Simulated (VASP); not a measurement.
# Bi2Te3 in VASP: single point with PBE

Aim: the single point of Bi2Te3 with PBE.

Everything below comes from runs of VASP 6.6.1. Logs are shortened: lines on timing, memory, paths and dates and some standing lists are left out, and cuts for length are marked.

### 1 The cell of the first run

The cell holds a slab with vacuum, 15 atoms: a = 4.472 Å, b = 10.169 Å, c = 25.497 Å, α = 90.00°, β = 90.00°, γ = 90.00°.

### 2 Single point, PBE

Input file INCAR:

```
  PREC = Accurate
  ENCUT = 520
  EDIFF = 1E-6
  ISMEAR = 0
  SIGMA = 0.1
  LREAL = Auto
  LASPH = T
  NELM = 80
  ALGO = Normal
  ISIF = 2
  LWAVE = F
  LCHARG = F
  LDIPOL = T
  IDIPOL = 3
  DIPOL = 0.5 0.5 0.500
  GGA = PE
  NBANDS = 85
  KPAR = 4
```

Input file KPOINTS:

```
Automatic mesh
0
Gamma
  8 4 1
```

Input file POSCAR:

```
Bi2Te3
1.0
    4.4715303187      0.0000000000      0.0000000000
    0.0000000000     10.1692627941      0.0000000000
    0.0000000000      0.0000000000     25.4972217534
Te Bi
9 6
Direct
    0.5000000000      0.8076286144      0.3019432760
    0.0000000000      0.5867152509      0.3299428252
    0.5000000000      0.9310973412      0.3992525519
    0.0000000000      0.7009772787      0.4506394094
    0.5000000000      0.4709404962      0.4715926078
    0.0000000000      0.8234461454      0.5596626154
    0.5000000000      0.5909106648      0.5951825888
    0.0000000000      0.3606278740      0.6217612856
    0.5000000000      0.7219379930      0.6947067748
    0.5000000000      0.3933214378      0.3566575780
    0.0000000000      0.1391739570      0.3754226508
    0.0000000000      0.2553373544      0.4878216442
    0.5000000000      0.0283455079      0.5321190009
    0.5000000000      0.1618968411      0.6397275508
    0.0000000000      0.9179998247      0.6806232683
```

Potentials or basis: VASP PAW PBE potentials, release 64 (Te, Bi_d).

Command:

```console
$ cat potpaw_PBE.64/Te/POTCAR potpaw_PBE.64/Bi_d/POTCAR > POTCAR
$ mpirun -np 4 vasp_std > vasp.out
```

OUTCAR:

```text
PREC = Accurate
   ENCUT = 520
   EDIFF = 1E-6
   ISMEAR = 0
   LREAL = Auto
   LASPH = T
   NELM = 80
   ISIF = 2
   GGA = PE

 ion  position               nearest neighbor table
   1  0.500  0.808  0.302-   3 2.78   2 3.25   2 3.25
   2  0.000  0.587  0.330-  10 3.05  10 3.05   1 3.25   1 3.25   4 3.29
   3  0.500  0.931  0.399-   1 2.78  11 3.14  11 3.14   4 3.49   4 3.49  13 3.53
   4  0.000  0.701  0.451-   6 3.05   5 3.28   5 3.28   2 3.29   3 3.49   3 3.49
   5  0.500  0.471  0.472-  10 3.03  12 3.16  12 3.16   4 3.28   4 3.28   7 3.38
   6  0.000  0.823  0.560-   4 3.05  13 3.14  13 3.14  15 3.23   7 3.38   7 3.38
   7  0.500  0.591  0.595-   9 2.87   8 3.31   8 3.31   6 3.38   6 3.38   5 3.38
   8  0.000  0.361  0.622-  14 3.05  14 3.05   7 3.31   7 3.31  12 3.58
   9  0.500  0.722  0.695-   7 2.87  15 3.02  15 3.02
  10  0.500  0.393  0.357-   5 3.03   2 3.05   2 3.05  11 3.45  11 3.45
  11  0.000  0.139  0.375-  12 3.10   3 3.14   3 3.14  10 3.45  10 3.45
  12  0.000  0.255  0.488-  11 3.10   5 3.16   5 3.16  13 3.41  13 3.41   8 3.58
  13  0.500  0.028  0.532-  14 3.06   6 3.14   6 3.14  12 3.41  12 3.41   3 3.53
  14  0.500  0.162  0.640-   8 3.05   8 3.05  13 3.06  15 3.50  15 3.50
  15  0.000  0.918  0.681-   9 3.02   9 3.02   6 3.23  14 3.50  14 3.50

  LATTYP: Found a simple orthorhombic cell.
 ALAT       =     4.4715303187
 B/A-ratio  =     2.2742242743
 C/A-ratio  =     5.7021243145

  Lattice vectors:

 A1 = (   4.4715303187,   0.0000000000,   0.0000000000)
 A2 = (   0.0000000000,  10.1692627941,   0.0000000000)
 A3 = (   0.0000000000,   0.0000000000,  25.4972217534)

Analysis of symmetry for initial positions (statically):
=====================================================================
 Subroutine PRICEL returns:
 Original cell was already a primitive cell.

 Routine SETGRP: Setting up the symmetry group for a
 simple orthorhombic supercell.

 Subroutine GETGRP returns: Found  2 space group operations
 (whereof  2 operations were pure point group operations)
 out of a pool of  8 trial point group operations.

The static configuration has the point symmetry C_1h.

Analysis of symmetry for dynamics (positions and initial velocities):
=====================================================================
 Subroutine PRICEL returns:
 Original cell was already a primitive cell.

 Routine SETGRP: Setting up the symmetry group for a
 simple orthorhombic supercell.

 Subroutine GETGRP returns: Found  2 space group operations
 (whereof  2 operations were pure point group operations)
 out of a pool of  8 trial point group operations.

The dynamic configuration has the point symmetry C_1h.

 Subroutine INISYM returns: Found  2 space group operations
 (whereof  2 operations are pure point group operations),
 and found     1 'primitive' translations

----------------------------------------------------------------------------------------

                                     Primitive cell

  volume of cell :    1159.4139

  direct lattice vectors                    reciprocal lattice vectors
     4.471530319  0.000000000  0.000000000     0.223637084  0.000000000  0.000000000
     0.000000000 10.169262794  0.000000000     0.000000000  0.098335545  0.000000000
     0.000000000  0.000000000 25.497221753     0.000000000  0.000000000  0.039219959

  length of vectors
     4.471530319 10.169262794 25.497221753     0.223637084  0.098335545  0.039219959

  position of ions in fractional coordinates (direct lattice)
     0.500000000  0.807628614  0.301943276
     0.000000000  0.586715251  0.329942825
     0.500000000  0.931097341  0.399252552
     0.000000000  0.700977279  0.450639409
     0.500000000  0.470940496  0.471592608
     0.000000000  0.823446145  0.559662615
     0.500000000  0.590910665  0.595182589
     0.000000000  0.360627874  0.621761286
     0.500000000  0.721937993  0.694706775
     0.500000000  0.393321438  0.356657578
     0.000000000  0.139173957  0.375422651
     0.000000000  0.255337354  0.487821644
     0.500000000  0.028345508  0.532119001
     0.500000000  0.161896841  0.639727551
     0.000000000  0.917999825  0.680623268

  ion indices of the primitive-cell ions
[... 46 lines left out ...]
  0.125000  0.000000  0.000000      2.000000
  0.250000  0.000000  0.000000      2.000000
  0.375000  0.000000  0.000000      2.000000
  0.500000  0.000000  0.000000      1.000000
  0.000000  0.250000  0.000000      2.000000
  0.125000  0.250000  0.000000      4.000000
  0.250000  0.250000  0.000000      4.000000
  0.375000  0.250000  0.000000      4.000000
  0.500000  0.250000  0.000000      2.000000
  0.000000  0.500000  0.000000      1.000000
  0.125000  0.500000  0.000000      2.000000
  0.250000  0.500000  0.000000      2.000000
  0.375000  0.500000  0.000000      2.000000
  0.500000  0.500000  0.000000      1.000000
   k-points           NKPTS =     15   k-points in BZ     NKDIM =     15   number of bands    NBANDS=     85
   number of dos      NEDOS =    301   number of ions     NIONS =     15
   total plane-waves  NPLWV = 552960
   dimension x,y,z NGX =    36 NGY =   80 NGZ =  192
   dimension x,y,z NGXF=    72 NGYF=  160 NGZF=  384
   ions per type =               9   6
   NGX,Y,Z   is equivalent  to a cutoff of  13.38, 13.08, 12.52 a.u.
   NGXF,Y,Z  is equivalent  to a cutoff of  26.77, 26.16, 25.04 a.u.
 SYSTEM =  unknown system
   PREC   = accura    normal or accurate (medium, high low for compatibility)
   ISTART =      0    job   : 0-new  1-cont  2-samecut
   ICHARG =      2    charge: 1-file 2-atom 10-const
   ISPIN  =      1    spin polarized calculation?
   LNONCOLLINEAR =      F non collinear calculations
   LSORBIT =      F    spin-orbit coupling
   LASPH  =      T    aspherical Exc in radial PAW
   ENCUT  =  520.0 eV  38.22 Ry    6.18 a.u.   8.31 18.91 47.41*2*pi/ulx,y,z
   NELM   =     80;   NELMIN=  2; NELMDL= -5     # of ELM steps
   EDIFF  = 0.1E-05   stopping-criterion for ELM
   LREAL  =      T    real-space projection
   EDIFFG = 0.1E-04   stopping-criterion for IOM
   NSW    =      0    number of steps for IOM
   IBRION =     -1    ionic relax: 0-MD 1-quasi-New 2-CG
   NFREE  =      0    steps in history (QN), initial steepest desc. (CG)
   ISIF   =      2    stress and relaxation
   ISYM   =      2    0-nonsym 1-usesym 2-fastsym
   POTIM  = 0.5000    time-step for ionic-motion
   TEBEG  =    0.0;   TEEND  =   0.0 temperature during run
   PSTRESS=    0.0 pullay stress
   NELECT =     144.0000    total number of electrons
   NUPDOWN=      -1.0000    fix difference up-down
   EMIN   =  10.00;   EMAX   =-10.00  energy-range for DOS
   EFERMI =   0.00;   METHOD = LEGACY
   ISMEAR =     0;   SIGMA  =   0.10  broadening in eV -4-tet -1-fermi 0-gaus
   EFERMI_NEDOS =   21; number of points for ismear=-14 and -15
   IALGO  =     38    algorithm
   IMIX   =      4    mixing-type and parameters
     AMIX     =   0.40;   BMIX     =  1.00
     AMIX_MAG =   1.60;   BMIX_MAG =  1.00
  volume/ion in A,a.u.               =      77.29       521.61
  Fermi-wavevector in a.u.,A,eV,Ry     =   0.816801  1.543530  9.077311  0.667164
  Thomas-Fermi vector in A             =   1.927134
   LORBIT       =      0    0 simple, 1 ext, 2 COOP (PROOUT), +10 PAW based schemes
   GGA     = PE    functional components
   LHFCALC =     F    Hartree Fock is set to
   AEXX    =    0.0000 exact exchange contribution
   IVDW    =     0    specifies the selected vdW correction
   LEPSILON=     F    determine dielectric tensor
   LRPA    =     F    only Hartree local field effects (RPA)
 non-spin polarized calculation
 Gauss-broadening in eV      SIGMA  =   0.10
  energy-cutoff  :      520.00
  volume of cell :     1159.41
 maximum number of plane-waves:     31274
 NGX is ok and might be reduce to    36

 dipolmoment           0.000000      0.000000      0.876701 electrons x Angstroem

 number of electron     144.0000002 magnetization

 dipolmoment           0.000000      0.000000     -0.046437 electrons x Angstroem

 Free energy of the ion-electron system (eV)
  ---------------------------------------------------
  ext. energy  EPLUGINS =         0.00000000
  ---------------------------------------------------
  free energy    TOTEN  =       -50.72411865 eV

  energy without entropy =      -50.71356953  energy(sigma->0) =      -50.71884409

 E-fermi :   0.3333     XC(G=0):  -4.6604

 val. band max:        0.2878489675   @ k =   0.5000   0.5000   0.0000
 cond. band min:       0.3557426855   @ k =   0.0000   0.0000   0.0000
 fundamental gap:      0.0678937180
 Fermi energy:         0.3333426665

 k-point     1 :       0.0000    0.0000    0.0000
  band No.  band energies     occupation
      1     -22.7663      2.00000
      2     -22.7492      2.00000
      3     -22.6602      2.00000
      4     -22.6554      2.00000
      5     -22.6317      2.00000
      6     -22.6299      2.00000
[... 1294 lines left out ...]
     83       2.6545      0.00000
     84       2.8604      0.00000
 [bands above 84 left out]

------------------------ aborting loop because EDIFF is reached ----------------------------------------

 vacuum level on the upper side and lower side of the slab       (xc-potential included)        -0.222        -0.044

  FORCE on cell =-STRESS in cart. coord.  units (eV):
  Direction    XX          YY          ZZ          XY          YZ          ZX
  --------------------------------------------------------------------------------------
  -------------------------------------------------------------------------------------
  Total       -1.5480766     -0.9344292     -0.2091935      0.0000000     -0.0643216      0.0000000
  in kB       -2.1392646     -1.2912742     -0.2890814      0.0000000     -0.0888851      0.0000000
  external PRESSURE =      -1.2398734 kB  Pullay stress =       0.0000000 kB

 VOLUME and BASIS-vectors are now :
 -----------------------------------------------------------------------------
  energy-cutoff  :      520.00
  volume of cell :     1159.41
      direct lattice vectors                 reciprocal lattice vectors
     4.471530319  0.000000000  0.000000000     0.223637084  0.000000000  0.000000000
     0.000000000 10.169262794  0.000000000     0.000000000  0.098335545  0.000000000
     0.000000000  0.000000000 25.497221753     0.000000000  0.000000000  0.039219959

 POSITION                                       TOTAL-FORCE (eV/Angst)
 -----------------------------------------------------------------------------------
      2.23577      8.21299      7.69871         0.000000      0.000150      0.002921
      0.00000      5.96646      8.41263         0.000000      0.016888      0.008608
      2.23577      9.46857     10.17983         0.000000      0.006898     -0.000926
      0.00000      7.12842     11.49005         0.000000     -0.002501     -0.013879
      2.23577      4.78912     12.02430         0.000000     -0.013815      0.014892
      0.00000      8.37384     14.26984         0.000000     -0.008790     -0.013066
      2.23577      6.00913     15.17550         0.000000      0.003244     -0.006046
      0.00000      3.66732     15.85319         0.000000     -0.006373     -0.009038
      2.23577      7.34158     17.71309         0.000000     -0.002305      0.006034
      2.23577      3.99979      9.09378         0.000000     -0.020160     -0.008198
      0.00000      1.41530      9.57223         0.000000     -0.008965      0.005490
      0.00000      2.59659     12.43810         0.000000      0.010346      0.005990
      2.23577      0.28825     13.56756         0.000000      0.010609     -0.000011
      2.23577      1.64637     16.31128         0.000000      0.000439      0.001838
      0.00000      9.33538     17.35400         0.000000      0.014336      0.005391
 -----------------------------------------------------------------------------------
    total drift:                                0.000000      0.018346      0.034497

  FREE ENERGIE OF THE ION-ELECTRON SYSTEM (eV)
  ---------------------------------------------------
  free  energy   TOTEN  =       -50.7241186453 eV

  energy  without entropy=      -50.7135695306  energy(sigma->0) =      -50.71884409

 vacuum level on the upper side and lower side of the slab         4.440         4.621
```

Wall time 23 min (4 MPI ranks of Intel Xeon Platinum 8488C (Sapphire Rapids), shared host); peak memory 1.6 GiB.

Results:

- Free energy: -50.7241 eV
- Largest force: 0.022 eV/Å
- Band gap on the k mesh: 0.07 eV (least direct gap 0.20 eV)

Forces on the atoms (eV/Å):
```
Te   0.000  0.000  0.003
Te   0.000  0.017  0.009
Te   0.000  0.007 -0.001
Te   0.000 -0.003 -0.014
Te   0.000 -0.014  0.015
Te   0.000 -0.009 -0.013
Te   0.000  0.003 -0.006
Te   0.000 -0.006 -0.009
Te   0.000 -0.002  0.006
Bi   0.000 -0.020 -0.008
Bi   0.000 -0.009  0.005
Bi   0.000  0.010  0.006
Bi   0.000  0.011  0.000
Bi   0.000  0.000  0.002
Bi   0.000  0.014  0.005
```

Levels at points of the mesh, in eV from the valence-band top:
```csv
k point,band 68,band 69,band 70,band 71,band 72,band 73,band 74,band 75,band 76,band 77
"(0.00, 0.00, 0.00)",-0.95,-0.90,-0.64,-0.56,-0.45,0.07,0.57,0.73,0.95,0.96
"(0.50, 0.00, 0.00)",-1.58,-0.96,-0.89,-0.88,-0.03,0.46,0.68,0.74,1.04,1.58
"(0.00, 0.50, 0.00)",-0.50,-0.35,-0.21,-0.20,-0.16,0.10,0.16,0.29,0.40,0.66
"(0.50, 0.50, 0.00)",-0.44,-0.39,-0.26,-0.16,0.00,0.20,0.40,0.40,0.73,0.76
```

Caveat: spin-orbit coupling is left out, which moves the levels of the heavy elements.
